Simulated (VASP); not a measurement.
Input of a VASP 6.6.1 run:

The input INCAR:

```
SYSTEM = LaBi3
PREC = Accurate
ENCUT = 500
EDIFF = 1E-6
ISMEAR = 1
SIGMA = 0.1
LREAL = .False.
LASPH = .True.
NELM = 200
ALGO = Normal
ISIF = 2
LWAVE = .False.
LCHARG = .False.
NBANDS = 36
GGA_COMPAT = .False.
LMAXMIX = 6
```

KPOINTS

```
Automatic mesh
0
Gamma
  5 5 5
  0 0 0
```

POSCAR

```
LaBi3
1.0
    4.8963662772      0.0000000000      0.0000000000
    0.0000000000      4.8963662772      0.0000000000
    0.0000000000      0.0000000000      4.8963662772
La Bi
1 3
Direct
    0.0000000000      0.0000000000      0.0000000000
    0.0000000000      0.5000000000      0.5000000000
    0.5000000000      0.0000000000      0.5000000000
    0.5000000000      0.5000000000      0.0000000000
```

Potentials or basis: VASP PAW LDA potentials, release 64 (La, Bi_d).

Run with:

```bash
$ cat potpaw_LDA.64/La/POTCAR potpaw_LDA.64/Bi_d/POTCAR > POTCAR
$ mpirun -np 1 vasp_std > vasp.out
```

Task: Predict the band gap on the k mesh.

Result: Zero (bands 28 and 29 overlap by 1.62 eV).

Task: Estimate the pressure.

Result: 0.0 GPa.

Caveat: spin-orbit coupling is left out, which moves the levels of the heavy elements.

Run time: the LDA single point behind this (4 atoms in its input) needed 42 s (wall time) on one MPI rank of Intel Xeon 8481C. The host was shared with other jobs, which can slow a run.
